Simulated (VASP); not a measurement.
# TiC (Fm-3m) in VASP: a series of runs

Runs on TiC. Level: LDA. Tasks: single point.

Program: VASP 6.6.1. These are calculated values, not measurements. Logs are shortened: lines on timing, memory, paths and dates and some standing lists are left out, and cuts for length are marked.

## Step 1: The cell of the first run

Symmetry: Fm-3m, No. 225, cubic system. Conventional cell: a = 4.394 Å, b = 4.394 Å, c = 4.394 Å, α = 90.00°, β = 90.00°, γ = 90.00°. Ti (site symmetry m-3m) has 6 C at 2.20 Å within 2.9 Å. C (site symmetry m-3m) has 6 Ti at 2.20 Å within 2.9 Å.

## Step 2: Single point, LDA

Contents of INCAR:

```
PREC = Accurate
ENCUT = 600
EDIFF = 1E-6
ISMEAR = -1
SIGMA = 0.2
LREAL = False
LASPH = True
NELM = 120
ALGO = Normal
ISIF = 2
LWAVE = False
LCHARG = False
GGA = CA
NBANDS = 15
GGA_COMPAT = False
```

Contents of KPOINTS:

```
regular mesh
0
Gamma
  9 9 9
```

Contents of POSCAR:

```
TiC
1.0
    0.0000000000      2.1970246388      2.1970246388
    2.1970246388      0.0000000000      2.1970246388
    2.1970246388      2.1970246388      0.0000000000
Ti C
1 1
Direct
    0.0000000000      0.0000000000      0.0000000000
    0.5000000000      0.5000000000      0.5000000000
```

Potentials or basis: VASP PAW LDA potentials, release 64 (Ti_sv, C).

The run is started by

```sh
> cat potpaw_LDA.64/Ti_sv/POTCAR potpaw_LDA.64/C/POTCAR > POTCAR
> mpirun -np 1 vasp_std > vasp.out
```

OUTCAR:

```text
PREC = Accurate
   ENCUT = 600
   EDIFF = 1E-6
   ISMEAR = -1
   LREAL = False
   LASPH = True
   NELM = 120
   ISIF = 2
   GGA = CA

 ion  position               nearest neighbor table
   1  0.000  0.000  0.000-   2 2.20   2 2.20   2 2.20   2 2.20   2 2.20   2 2.20
   2  0.500  0.500  0.500-   1 2.20   1 2.20   1 2.20   1 2.20   1 2.20   1 2.20

  LATTYP: Found a face centered cubic cell.
 ALAT       =     4.3940492776

  Lattice vectors:

 A1 = (   0.0000000000,   2.1970246388,   2.1970246388)
 A2 = (   2.1970246388,   0.0000000000,   2.1970246388)
 A3 = (   2.1970246388,   2.1970246388,   0.0000000000)

Analysis of symmetry for initial positions (statically):
=====================================================================
 Subroutine PRICEL returns:
 Original cell was already a primitive cell.

 Routine SETGRP: Setting up the symmetry group for a
 face centered cubic supercell.

 Subroutine GETGRP returns: Found 48 space group operations
 (whereof 48 operations were pure point group operations)
 out of a pool of 48 trial point group operations.

The static configuration has the point symmetry O_h .

Analysis of symmetry for dynamics (positions and initial velocities):
=====================================================================
 Subroutine PRICEL returns:
 Original cell was already a primitive cell.

 Routine SETGRP: Setting up the symmetry group for a
 face centered cubic supercell.

 Subroutine GETGRP returns: Found 48 space group operations
 (whereof 48 operations were pure point group operations)
 out of a pool of 48 trial point group operations.

The dynamic configuration has the point symmetry O_h .

 Subroutine INISYM returns: Found 48 space group operations
 (whereof 48 operations are pure point group operations),
 and found     1 'primitive' translations

----------------------------------------------------------------------------------------

                                     Primitive cell

  volume of cell :      21.2097

  direct lattice vectors                    reciprocal lattice vectors
     0.000000000  2.197024639  2.197024639    -0.227580516  0.227580516  0.227580516
     2.197024639  0.000000000  2.197024639     0.227580516 -0.227580516  0.227580516
     2.197024639  2.197024639  0.000000000     0.227580516  0.227580516 -0.227580516

  length of vectors
     3.107062041  3.107062041  3.107062041     0.394181016  0.394181016  0.394181016

  position of ions in fractional coordinates (direct lattice)
     0.000000000  0.000000000  0.000000000
     0.500000000  0.500000000  0.500000000

  ion indices of the primitive-cell ions
   primitive index   ion index
                 1           1
                 2           2

----------------------------------------------------------------------------------------

 KPOINTS: regular mesh

Automatic generation of k-mesh.
 Grid dimensions read from file:
 generate k-points for:    9    9    9

 Generating k-lattice:

  Cartesian coordinates                     Fractional coordinates (reciprocal lattice)
    -0.025286724  0.025286724  0.025286724     0.111111111  0.000000000  0.000000000
     0.025286724 -0.025286724  0.025286724     0.000000000  0.111111111  0.000000000
     0.025286724  0.025286724 -0.025286724     0.000000000  0.000000000  0.111111111

  Length of vectors
     0.043797891  0.043797891  0.043797891

  Shift w.r.t. Gamma in fractional coordinates (k-lattice)
     0.000000000  0.000000000  0.000000000

 Subroutine IBZKPT returns following result:
 ===========================================

 Found     35 irreducible k-points:

 Following reciprocal coordinates:
            Coordinates               Weight
  0.000000  0.000000  0.000000      1.000000
  0.111111  0.000000  0.000000      8.000000
  0.222222  0.000000  0.000000      8.000000
  0.333333  0.000000  0.000000      8.000000
  0.444444  0.000000  0.000000      8.000000
  0.111111  0.111111  0.000000      6.000000
[... 16 lines left out ...]
 -0.333333  0.333333  0.000000     12.000000
  0.444444  0.444444  0.000000      6.000000
 [... further k-points ...]
   k-points           NKPTS =     35   k-points in BZ     NKDIM =     35   number of bands    NBANDS=     15
   number of dos      NEDOS =    301   number of ions     NIONS =      2
   total plane-waves  NPLWV =  21952
   dimension x,y,z NGX =    28 NGY =   28 NGZ =   28
   dimension x,y,z NGXF=    56 NGYF=   56 NGZF=   56
   ions per type =               1   1
   NGX,Y,Z   is equivalent  to a cutoff of  14.98, 14.98, 14.98 a.u.
   NGXF,Y,Z  is equivalent  to a cutoff of  29.96, 29.96, 29.96 a.u.
 SYSTEM =  unknown system
   PREC   = accura    normal or accurate (medium, high low for compatibility)
   ISTART =      0    job   : 0-new  1-cont  2-samecut
   ICHARG =      2    charge: 1-file 2-atom 10-const
   ISPIN  =      1    spin polarized calculation?
   LNONCOLLINEAR =      F non collinear calculations
   LSORBIT =      F    spin-orbit coupling
   LASPH  =      T    aspherical Exc in radial PAW
   ENCUT  =  600.0 eV  44.10 Ry    6.64 a.u.   6.21  6.21  6.21*2*pi/ulx,y,z
   NELM   =    120;   NELMIN=  2; NELMDL= -5     # of ELM steps
   EDIFF  = 0.1E-05   stopping-criterion for ELM
   LREAL  =      F    real-space projection
   EDIFFG = 0.1E-04   stopping-criterion for IOM
   NSW    =      0    number of steps for IOM
   IBRION =     -1    ionic relax: 0-MD 1-quasi-New 2-CG
   NFREE  =      0    steps in history (QN), initial steepest desc. (CG)
   ISIF   =      2    stress and relaxation
   ISYM   =      2    0-nonsym 1-usesym 2-fastsym
   POTIM  = 0.5000    time-step for ionic-motion
   TEBEG  =    0.0;   TEEND  =   0.0 temperature during run
   PSTRESS=    0.0 pullay stress
   NELECT =      16.0000    total number of electrons
   NUPDOWN=      -1.0000    fix difference up-down
   EMIN   =  10.00;   EMAX   =-10.00  energy-range for DOS
   EFERMI =   0.00;   METHOD = LEGACY
   ISMEAR =    -1;   SIGMA  =   0.20  broadening in eV -4-tet -1-fermi 0-gaus
   EFERMI_NEDOS =   21; number of points for ismear=-14 and -15
   IALGO  =     38    algorithm
   IMIX   =      4    mixing-type and parameters
     AMIX     =   0.40;   BMIX     =  1.00
     AMIX_MAG =   1.60;   BMIX_MAG =  1.00
  volume/ion in A,a.u.               =      10.60        71.57
  Fermi-wavevector in a.u.,A,eV,Ry     =   1.490287  2.816234 30.217930  2.220955
  Thomas-Fermi vector in A             =   2.603088
   LORBIT       =      0    0 simple, 1 ext, 2 COOP (PROOUT), +10 PAW based schemes
   GGA     = CA    functional components
   LHFCALC =     F    Hartree Fock is set to
   AEXX    =    0.0000 exact exchange contribution
   IVDW    =     0    specifies the selected vdW correction
   LEPSILON=     F    determine dielectric tensor
   LRPA    =     F    only Hartree local field effects (RPA)
 non-spin polarized calculation
  energy-cutoff  :      600.00
  volume of cell :       21.21
 maximum number of plane-waves:       725
 NGX is ok and might be reduce to    28

 number of electron      16.0000000 magnetization

 Free energy of the ion-electron system (eV)
  ---------------------------------------------------
  ext. energy  EPLUGINS =         0.00000000
  ---------------------------------------------------
  free energy    TOTEN  =       -20.43441193 eV

  energy without entropy =      -20.38084509  energy(sigma->0) =      -20.40762851

 E-fermi :   8.7055     XC(G=0): -12.7568

 val. band max:        8.6324250273   @ k =   0.4444   0.4444   0.0000
 cond. band min:       8.7835903044   @ k =   0.1111   0.1111   0.0000
 fundamental gap:      0.1511652771
 Fermi energy:         8.7054675951

 k-point     1 :       0.0000    0.0000    0.0000
  band No.  band energies     occupation
      1     -47.2598      2.00000
      2     -23.6888      2.00000
      3     -23.6888      2.00000
      4     -23.6888      2.00000
      5      -3.2865      2.00000
      6       9.3470      0.07776
      7       9.3470      0.07776
      8       9.3470      0.07776
      9      10.3560      0.00052
     10      10.3560      0.00052
     11      10.3574      0.00052
     12      10.3574      0.00052
     13      10.3574      0.00052
     14      18.7012      0.00000
     15      22.6079      0.00000

 k-point     2 :       0.1111    0.0000    0.0000
  band No.  band energies     occupation
      1     -47.2524      2.00000
      2     -23.7418      2.00000
      3     -23.6940      2.00000
      4     -23.6940      2.00000
      5      -3.0222      2.00000
      6       8.3150      1.75145
      7       8.6281      1.19102
      8       8.6281      1.19102
      9       9.7097      0.01311
     10       9.7097      0.01311
     11      10.7982      0.00006
     12      12.0989      0.00000
     13      12.0989      0.00000
     14      19.1458      0.00000
     15      22.6160      0.00000

 k-point     3 :       0.2222    0.0000    0.0000
  band No.  band energies     occupation
      1     -47.2335      2.00000
      2     -23.8739      2.00000
      3     -23.7069      2.00000
      4     -23.7069      2.00000
      5      -2.2794      2.00000
      6       6.5545      1.99996
      7       7.3761      1.99741
      8       7.3761      1.99741
      9      10.2007      0.00113
     10      10.2007      0.00113
     11      11.2708      0.00001
     12      13.8756      0.00000
     13      13.8756      0.00000
     14      19.5537      0.00000
     15      22.5269      0.00000
[... 343 lines left out ...]
 k-point    23 :      -0.3333    0.3333    0.0000
  band No.  band energies     occupation
      1     -47.1799      2.00000
      2     -23.9775      2.00000
      3     -23.9630      2.00000
      4     -23.7783      2.00000
      5      -0.3483      2.00000
      6       4.6992      2.00000
      7       5.6050      2.00000
      8       6.6167      1.99994
      9      10.8198      0.00005
     10      11.3812      0.00000
     11      12.4357      0.00000
     12      13.7226      0.00000
     13      14.9909      0.00000
     14      20.4782      0.00000
     15      21.9352      0.00000

 k-point    24 :       0.4444    0.4444    0.0000
  band No.  band energies     occupation
      1     -47.1772      2.00000
      2     -24.0647      2.00000
      3     -23.8341      2.00000
      4     -23.8341      2.00000
      5      -1.0477      2.00000
      6       5.2831      2.00000
      7       7.2351      1.99872
      8       8.6324      1.18060
      9       8.6324      1.18060
     10      11.2647      0.00001
     11      12.0695      0.00000
     12      12.0695      0.00000
     13      14.3542      0.00000
     14      19.9262      0.00000
     15      23.1546      0.00000

 [... further k-points ...]

------------------------ aborting loop because EDIFF is reached ----------------------------------------

  FORCE on cell =-STRESS in cart. coord.  units (eV):
  Direction    XX          YY          ZZ          XY          YZ          ZX
  --------------------------------------------------------------------------------------
  -------------------------------------------------------------------------------------
  Total       -2.7927992     -2.7927992     -2.7927992      0.0000000      0.0000000     -0.0000000
  in kB     -210.9674793   -210.9674793   -210.9674793      0.0000000      0.0000000     -0.0000000
  external PRESSURE =    -210.9674793 kB  Pullay stress =       0.0000000 kB

 VOLUME and BASIS-vectors are now :
 -----------------------------------------------------------------------------
  energy-cutoff  :      600.00
  volume of cell :       21.21
      direct lattice vectors                 reciprocal lattice vectors
     0.000000000  2.197024639  2.197024639    -0.227580516  0.227580516  0.227580516
     2.197024639  0.000000000  2.197024639     0.227580516 -0.227580516  0.227580516
     2.197024639  2.197024639  0.000000000     0.227580516  0.227580516 -0.227580516

 POSITION                                       TOTAL-FORCE (eV/Angst)
 -----------------------------------------------------------------------------------
      0.00000      0.00000      0.00000         0.000000     -0.000000      0.000000
      2.19702      2.19702      2.19702        -0.000000      0.000000     -0.000000
 -----------------------------------------------------------------------------------
    total drift:                               -0.000000      0.000000      0.000000

  FREE ENERGIE OF THE ION-ELECTRON SYSTEM (eV)
  ---------------------------------------------------
  free  energy   TOTEN  =       -20.4344119273 eV

  energy  without entropy=      -20.3808450934  energy(sigma->0) =      -20.40762851
```

Wall time 18 s (1 thread of Intel Xeon 8481C, shared host); peak memory 0.15 GiB.

Results:

| Item | Value |
| --- | --- |
| Free energy | -20.4344 eV |
| Pressure | -21.1 GPa |
| Band gap on the k mesh | zero (bands 8 and 9 overlap by 0.99 eV) |

Caveat: the cell stands under tension.

## Step 3: Single point, LDA

This run uses another cell than the first one, of 9.26 Å³/atom.

Contents of INCAR:

```
SYSTEM = TiC
  PREC = Accurate
  ENCUT = 600
  EDIFF = 1E-6
  ISMEAR = -1
  SIGMA = 0.2
  LREAL = .False.
  LASPH = .True.
  NELM = 120
  ALGO = Normal
  ISIF = 2
  LWAVE = .False.
  LCHARG = .False.
  NBANDS = 15
  GGA_COMPAT = .False.
```

Contents of KPOINTS:

```
Automatic mesh
0
Gamma
  9 9 9
  0 0 0
```

Contents of POSCAR:

```
TiC
1.0
    0.0000000000      2.1001110525      2.1001110525
    2.1001110525      0.0000000000      2.1001110525
    2.1001110525      2.1001110525      0.0000000000
Ti C
1 1
Direct
    0.0000000000      0.0000000000      0.0000000000
    0.5000000000      0.5000000000      0.5000000000
```

Potentials or basis: VASP PAW LDA potentials, release 64 (Ti_sv, C).

The run is started by

```sh
> cat potpaw_LDA.64/Ti_sv/POTCAR potpaw_LDA.64/C/POTCAR > POTCAR
> mpirun -np 1 vasp_std > vasp.out
```

OUTCAR:

```text
SYSTEM = TiC
   PREC = Accurate
   ENCUT = 600
   EDIFF = 1E-6
   ISMEAR = -1
   LREAL = .False.
   LASPH = .True.
   NELM = 120
   ISIF = 2

 ion  position               nearest neighbor table
   1  0.000  0.000  0.000-   2 2.10   2 2.10   2 2.10   2 2.10   2 2.10   2 2.10
   2  0.500  0.500  0.500-   1 2.10   1 2.10   1 2.10   1 2.10   1 2.10   1 2.10

  LATTYP: Found a face centered cubic cell.
 ALAT       =     4.2002221050

  Lattice vectors:

 A1 = (   0.0000000000,   2.1001110525,   2.1001110525)
 A2 = (   2.1001110525,   0.0000000000,   2.1001110525)
 A3 = (   2.1001110525,   2.1001110525,   0.0000000000)

Analysis of symmetry for initial positions (statically):
=====================================================================
 Subroutine PRICEL returns:
 Original cell was already a primitive cell.

 Routine SETGRP: Setting up the symmetry group for a
 face centered cubic supercell.

 Subroutine GETGRP returns: Found 48 space group operations
 (whereof 48 operations were pure point group operations)
 out of a pool of 48 trial point group operations.

The static configuration has the point symmetry O_h .

Analysis of symmetry for dynamics (positions and initial velocities):
[... 173 lines left out ...]
      7      11.0242      0.06580
      8      11.0242      0.06580
      9      12.1690      0.00022
     10      12.1690      0.00022
     11      12.1690      0.00022
     12      12.2784      0.00013
     13      12.2784      0.00013
     14      22.3858      0.00000
[... 401 lines left out ...]
      2     -22.2108      2.00000
      3     -21.8309      2.00000
      4     -21.8309      2.00000
      5       0.0675      2.00000
      6       6.8050      2.00000
      7       8.4608      1.99984
      8      10.3764      0.92911
      9      10.3764      0.92911
     10      13.3982      0.00000
     11      14.3929      0.00000
     12      14.3929      0.00000
     13      17.3301      0.00000
     14      23.6030      0.00000
     15      26.4495      0.00000

 [... further k-points ...]

------------------------ aborting loop because EDIFF is reached ----------------------------------------

  FORCE on cell =-STRESS in cart. coord.  units (eV):
  Direction    XX          YY          ZZ          XY          YZ          ZX
  --------------------------------------------------------------------------------------
  -------------------------------------------------------------------------------------
  Total        1.6207558      1.6207558      1.6207558      0.0000000      0.0000000      0.0000000
  in kB      140.1752677    140.1752677    140.1752677      0.0000000      0.0000000      0.0000000
  external PRESSURE =     140.1752677 kB  Pullay stress =       0.0000000 kB

 VOLUME and BASIS-vectors are now :
 -----------------------------------------------------------------------------
  energy-cutoff  :      600.00
  volume of cell :       18.52
      direct lattice vectors                 reciprocal lattice vectors
     0.000000000  2.100111052  2.100111052    -0.238082648  0.238082648  0.238082648
     2.100111052  0.000000000  2.100111052     0.238082648 -0.238082648  0.238082648
     2.100111052  2.100111052  0.000000000     0.238082648  0.238082648 -0.238082648

 POSITION                                       TOTAL-FORCE (eV/Angst)
 -----------------------------------------------------------------------------------
      0.00000      0.00000      0.00000        -0.000000      0.000000      0.000000
      2.10011      2.10011      2.10011         0.000000     -0.000000      0.000000
 -----------------------------------------------------------------------------------
    total drift:                                0.000000     -0.000000     -0.000000

  FREE ENERGIE OF THE ION-ELECTRON SYSTEM (eV)
  ---------------------------------------------------
  free  energy   TOTEN  =       -20.5224074778 eV

  energy  without entropy=      -20.4762223150  energy(sigma->0) =      -20.49931490
```

Run time: 7.8 s. Hardware: 1 thread of Intel Xeon 8481C, shared host; peak memory 0.13 GiB.

Results:

```
Free energy            : -20.5224 eV
Pressure               : 14.0 GPa
Band gap on the k mesh : zero (bands 8 and 9 overlap by 1.07 eV)
```

Caveat: the cell stands under pressure.

The gap in the log of VASP goes by the Fermi energy; the results here count the filled bands.